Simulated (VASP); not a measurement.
# CoO (R-3m) in VASP: further runs

The runs below take CoO through single point, with PBE.

All numbers are computed with VASP 6.6.1; they aren't measurements. Logs are shortened: lines on timing, memory, paths and dates and some standing lists are left out, and cuts for length are marked.

**1. The cell of the first run**

Symmetry: R-3m, No. 166, trigonal system. The conventional cell has a = 3.011 Å, b = 3.011 Å, c = 7.320 Å, α = 90.00°, β = 90.00°, γ = 120.00°. Co (site symmetry -3m) has 6 O at 2.12 Å within 2.8 Å. Within 2.8 Å of O (site symmetry -3m) lie 6 Co at 2.12 Å.

**2. Single point, PBE, collinear spin, ferromagnetic start**

File INCAR:

```
ALGO = Normal ; EDIFF = 1E-6
ENCUT = 700 ; GGA = PE
GGA_COMPAT = F ; ISIF = 2
ISMEAR = -1 ; ISPIN = 2
LASPH = T ; LCHARG = F
LMAXMIX = 4 ; LORBIT = 11
LREAL = F ; LWAVE = F
MAGMOM = 3.5 0 ; NBANDS = 22
NELM = 200 ; PREC = Accurate
SIGMA = 0.05
```

File KPOINTS:

```
k-points
0
Gamma
  11 11 11
```

File POSCAR:

```
CoO
1.0
    1.5054695445      0.8691832468      2.4399269062
   -1.5054695445      0.8691832468      2.4399269062
    0.0000000000     -1.7383664936      2.4399269062
Co O
1 1
Direct
    0.0000000000      0.0000000000      0.0000000000
    0.5000000000      0.5000000000      0.5000000000
```

Potentials or basis: VASP PAW PBE potentials, release 64 (Co_sv, O).

The run is started by

```console
$ cat potpaw_PBE.64/Co_sv/POTCAR potpaw_PBE.64/O/POTCAR > POTCAR
$ mpirun -np 1 vasp_std > vasp.out
```

OUTCAR:

```text
EDIFF = 1E-6
   ENCUT = 700
   GGA = PE
   ISIF = 2
   ISMEAR = -1
   ISPIN = 2
   LASPH = T
   LORBIT = 11
   LREAL = F
   NELM = 200
   PREC = Accurate

 ion  position               nearest neighbor table
   1  0.000  0.000  0.000-   2 2.12   2 2.12   2 2.12   2 2.12   2 2.12   2 2.12
   2  0.500  0.500  0.500-   1 2.12   1 2.12   1 2.12   1 2.12   1 2.12   1 2.12

  LATTYP: Found a trigonal (rhomboedric) cell.
 ALAT       =     2.9958573687
 COS(alpha) =     0.4949531368

  Lattice vectors:

 A1 = (   1.5054695445,   0.8691832468,   2.4399269062)
 A2 = (  -1.5054695445,   0.8691832468,   2.4399269062)
 A3 = (   0.0000000000,  -1.7383664936,   2.4399269062)

Analysis of symmetry for initial positions (statically):
=====================================================================
 Subroutine PRICEL returns:
 Original cell was already a primitive cell.

 Routine SETGRP: Setting up the symmetry group for a
 trigonal (rhombohedral) supercell.

 Subroutine GETGRP returns: Found 12 space group operations
 (whereof 12 operations were pure point group operations)
 out of a pool of 12 trial point group operations.

The static configuration has the point symmetry D_3d.

Analysis of symmetry for dynamics (positions and initial velocities):
=====================================================================
 Subroutine PRICEL returns:
 Original cell was already a primitive cell.

 Routine SETGRP: Setting up the symmetry group for a
 trigonal (rhombohedral) supercell.

 Subroutine GETGRP returns: Found 12 space group operations
 (whereof 12 operations were pure point group operations)
 out of a pool of 12 trial point group operations.

The dynamic configuration has the point symmetry D_3d.

Analysis of structural, dynamic, and magnetic symmetry:
=====================================================================
 Subroutine PRICEL returns:
 Original cell was already a primitive cell.

 Routine SETGRP: Setting up the symmetry group for a
 trigonal (rhombohedral) supercell.

 Subroutine GETGRP returns: Found 12 space group operations
 (whereof 12 operations were pure point group operations)
 out of a pool of 12 trial point group operations.

The overall configuration has the point symmetry D_3d.

 Subroutine INISYM returns: Found 12 space group operations
 (whereof 12 operations are pure point group operations),
 and found     1 'primitive' translations

----------------------------------------------------------------------------------------

                                     Primitive cell

  volume of cell :      19.1563

  direct lattice vectors                    reciprocal lattice vectors
     1.505469544  0.869183247  2.439926906     0.332122295  0.191750896  0.136616114
    -1.505469544  0.869183247  2.439926906    -0.332122295  0.191750896  0.136616114
     0.000000000 -1.738366494  2.439926906     0.000000000 -0.383501793  0.136616114

  length of vectors
     2.995857369  2.995857369  2.995857369     0.407108816  0.407108816  0.407108816

  position of ions in fractional coordinates (direct lattice)
     0.000000000  0.000000000  0.000000000
     0.500000000  0.500000000  0.500000000

  ion indices of the primitive-cell ions
   primitive index   ion index
                 1           1
                 2           2

----------------------------------------------------------------------------------------

 KPOINTS: k-points

Automatic generation of k-mesh.
 Grid dimensions read from file:
 generate k-points for:   11   11   11

 Generating k-lattice:

  Cartesian coordinates                     Fractional coordinates (reciprocal lattice)
     0.030192936  0.017431900  0.012419647     0.090909091  0.000000000  0.000000000
    -0.030192936  0.017431900  0.012419647     0.000000000  0.090909091  0.000000000
     0.000000000 -0.034863799  0.012419647     0.000000000  0.000000000  0.090909091

  Length of vectors
     0.037009892  0.037009892  0.037009892

  Shift w.r.t. Gamma in fractional coordinates (k-lattice)
     0.000000000  0.000000000  0.000000000

 Subroutine IBZKPT returns following result:
 ===========================================

 Found    146 irreducible k-points:

 Following reciprocal coordinates:
            Coordinates               Weight
  0.000000  0.000000  0.000000      1.000000
  0.090909  0.000000  0.000000      6.000000
  0.181818  0.000000  0.000000      6.000000
  0.272727 -0.000000  0.000000      6.000000
  0.363636 -0.000000 -0.000000      6.000000
  0.454545  0.000000 -0.000000      6.000000
[... 16 lines left out ...]
 -0.272727  0.181818  0.000000     12.000000
 -0.181818  0.181818  0.000000      6.000000
 [... further k-points ...]
   k-points           NKPTS =    146   k-points in BZ     NKDIM =    146   number of bands    NBANDS=     22
   number of dos      NEDOS =    301   number of ions     NIONS =      2
   total plane-waves  NPLWV =  21952
   dimension x,y,z NGX =    28 NGY =   28 NGZ =   28
   dimension x,y,z NGXF=    56 NGYF=   56 NGZF=   56
   ions per type =               1   1
   NGX,Y,Z   is equivalent  to a cutoff of  15.54, 15.54, 15.54 a.u.
   NGXF,Y,Z  is equivalent  to a cutoff of  31.08, 31.08, 31.08 a.u.
 SYSTEM =  unknown system
   PREC   = accura    normal or accurate (medium, high low for compatibility)
   ISTART =      0    job   : 0-new  1-cont  2-samecut
   ICHARG =      2    charge: 1-file 2-atom 10-const
   ISPIN  =      2    spin polarized calculation?
   LNONCOLLINEAR =      F non collinear calculations
   LSORBIT =      F    spin-orbit coupling
   LASPH  =      T    aspherical Exc in radial PAW
   ENCUT  =  700.0 eV  51.45 Ry    7.17 a.u.   6.46  6.46  6.46*2*pi/ulx,y,z
   NELM   =    200;   NELMIN=  2; NELMDL= -5     # of ELM steps
   EDIFF  = 0.1E-05   stopping-criterion for ELM
   LREAL  =      F    real-space projection
   EDIFFG = 0.1E-04   stopping-criterion for IOM
   NSW    =      0    number of steps for IOM
   IBRION =     -1    ionic relax: 0-MD 1-quasi-New 2-CG
   NFREE  =      0    steps in history (QN), initial steepest desc. (CG)
   ISIF   =      2    stress and relaxation
   ISYM   =      2    0-nonsym 1-usesym 2-fastsym
   POTIM  = 0.5000    time-step for ionic-motion
   TEBEG  =    0.0;   TEEND  =   0.0 temperature during run
   PSTRESS=    0.0 pullay stress
   NELECT =      23.0000    total number of electrons
   NUPDOWN=      -1.0000    fix difference up-down
   EMIN   =  10.00;   EMAX   =-10.00  energy-range for DOS
   EFERMI =   0.00;   METHOD = LEGACY
   ISMEAR =    -1;   SIGMA  =   0.05  broadening in eV -4-tet -1-fermi 0-gaus
   EFERMI_NEDOS =   21; number of points for ismear=-14 and -15
   IALGO  =     38    algorithm
   IMIX   =      4    mixing-type and parameters
     AMIX     =   0.40;   BMIX     =  1.00
     AMIX_MAG =   1.60;   BMIX_MAG =  1.00
  volume/ion in A,a.u.               =       9.58        64.64
  Fermi-wavevector in a.u.,A,eV,Ry     =   1.739991  3.288106 41.192569  3.027568
  Thomas-Fermi vector in A             =   2.812726
   LORBIT       =     11    0 simple, 1 ext, 2 COOP (PROOUT), +10 PAW based schemes
   GGA     = PE    functional components
   LHFCALC =     F    Hartree Fock is set to
   AEXX    =    0.0000 exact exchange contribution
   IVDW    =     0    specifies the selected vdW correction
   LEPSILON=     F    determine dielectric tensor
   LRPA    =     F    only Hartree local field effects (RPA)
 spin polarized calculation
  energy-cutoff  :      700.00
  volume of cell :       19.16
 maximum number of plane-waves:       845
 NGX is ok and might be reduce to    28

 number of electron      23.0000008 magnetization       2.8983159

 Free energy of the ion-electron system (eV)
  ---------------------------------------------------
  ext. energy  EPLUGINS =         0.00000000
  ---------------------------------------------------
  free energy    TOTEN  =       -13.14794805 eV

  energy without entropy =      -13.11414754  energy(sigma->0) =      -13.13104779

 E-fermi :   9.0575     XC(G=0): -12.7435

 val. band max:        9.0564689785   @ k =   0.4545   0.1818   0.1818
 cond. band min:       9.0585044614   @ k =   0.4545   0.2727   0.2727
 fundamental gap:      0.0020354829
 Fermi energy:         9.0574540623

 spin component 1

 k-point     1 :       0.0000    0.0000    0.0000
  band No.  band energies     occupation
      1     -87.8360      1.00000
      2     -51.0919      1.00000
      3     -51.0919      1.00000
      4     -51.0745      1.00000
      5     -11.2646      1.00000
      6       5.7735      1.00000
[... 14 lines left out ...]
     21      30.6191      0.00000
     22      33.8850      0.00000

 k-point     2 :       0.0909    0.0000    0.0000
  band No.  band energies     occupation
      1     -87.8357      1.00000
      2     -51.0943      1.00000
      3     -51.0921      1.00000
      4     -51.0751      1.00000
      5     -11.1782      1.00000
      6       4.9689      1.00000
[... 542 lines left out ...]
 k-point    24 :      -0.1818    0.1818    0.0000
  band No.  band energies     occupation
      1     -87.8336      1.00000
      2     -51.1123      1.00000
      3     -51.0990      1.00000
      4     -51.0790      1.00000
      5     -10.5139      1.00000
      6       2.3197      1.00000
[... 14 lines left out ...]
     21      36.7492      0.00000
     22      38.5412      0.00000

 [... further k-points ...]

 spin component 2

 k-point     1 :       0.0000    0.0000    0.0000
  band No.  band energies     occupation
      1     -84.7921      1.00000
      2     -48.1167      1.00000
      3     -48.1167      1.00000
      4     -48.1102      1.00000
      5     -10.7772      1.00000
      6       6.3734      1.00000
[... 14 lines left out ...]
     21      31.6220      0.00000
     22      34.7672      0.00000

 k-point     2 :       0.0909    0.0000    0.0000
  band No.  band energies     occupation
      1     -84.7918      1.00000
      2     -48.1197      1.00000
      3     -48.1169      1.00000
      4     -48.1109      1.00000
      5     -10.6885      1.00000
      6       5.6632      1.00000
[... 542 lines left out ...]
 k-point    24 :      -0.1818    0.1818    0.0000
  band No.  band energies     occupation
      1     -84.7894      1.00000
      2     -48.1409      1.00000
      3     -48.1258      1.00000
      4     -48.1146      1.00000
      5     -10.0022      1.00000
      6       3.0447      1.00000
[... 14 lines left out ...]
     21      37.3372      0.00000
     22      39.1203      0.00000

 [... further k-points ...]
[... 5 lines left out ...]
  --------------------------------------------------------------------------------------
  -------------------------------------------------------------------------------------
  Total       -0.1644668     -0.1644668     -0.2137480      0.0000000      0.0000000     -0.0000000
  in kB      -13.7555332    -13.7555332    -17.8772736      0.0000000      0.0000000     -0.0000000
  external PRESSURE =     -15.1294466 kB  Pullay stress =       0.0000000 kB

 VOLUME and BASIS-vectors are now :
 -----------------------------------------------------------------------------
  energy-cutoff  :      700.00
  volume of cell :       19.16
      direct lattice vectors                 reciprocal lattice vectors
     1.505469544  0.869183247  2.439926906     0.332122295  0.191750896  0.136616114
    -1.505469544  0.869183247  2.439926906    -0.332122295  0.191750896  0.136616114
     0.000000000 -1.738366494  2.439926906     0.000000000 -0.383501793  0.136616114

 POSITION                                       TOTAL-FORCE (eV/Angst)
 -----------------------------------------------------------------------------------
      0.00000      0.00000      0.00000         0.000000     -0.000000      0.000000
      0.00000      0.00000      3.65989        -0.000000      0.000000     -0.000000
 -----------------------------------------------------------------------------------
    total drift:                                0.000000      0.000000      0.000000

  FREE ENERGIE OF THE ION-ELECTRON SYSTEM (eV)
  ---------------------------------------------------
  free  energy   TOTEN  =       -13.1479480491 eV

  energy  without entropy=      -13.1141475401  energy(sigma->0) =      -13.13104779

 total charge

# of ion       s       p       d       tot
------------------------------------------
    1        2.142   6.063   6.672  14.878
    2        1.552   3.434   0.000   4.985
--------------------------------------------------
tot          3.694   9.497   6.672  19.863

 magnetization (x)

# of ion       s       p       d       tot
------------------------------------------
    1        0.014   0.010   2.481   2.505
    2        0.029   0.261   0.000   0.290
--------------------------------------------------
tot          0.043   0.271   2.481   2.795
```

Wall time 2.3 min (1 thread of Intel Xeon Platinum 8488C (Sapphire Rapids), shared host); peak memory 0.28 GiB.

What came out:

```
Free energy                                           : -13.1479 eV
Pressure                                              : -1.5 GPa
Net moment                                            : 2.90 μB per cell
Site moments                                          : Co +2.50; O +0.29 μB
Valence electrons inside the program's atomic spheres : Co 14.88; O 4.99
```

Caveat: a cell with one magnetic atom can't hold antiferromagnetic order, which such compounds often take; semilocal functionals often make such compounds metallic where correlation or magnetic order opens a gap, which also shifts bond lengths. With open d or f shells a metallic result of PBE can be an artefact of self-interaction; +U or a hybrid may open a gap.

[end of part 1 of 2]
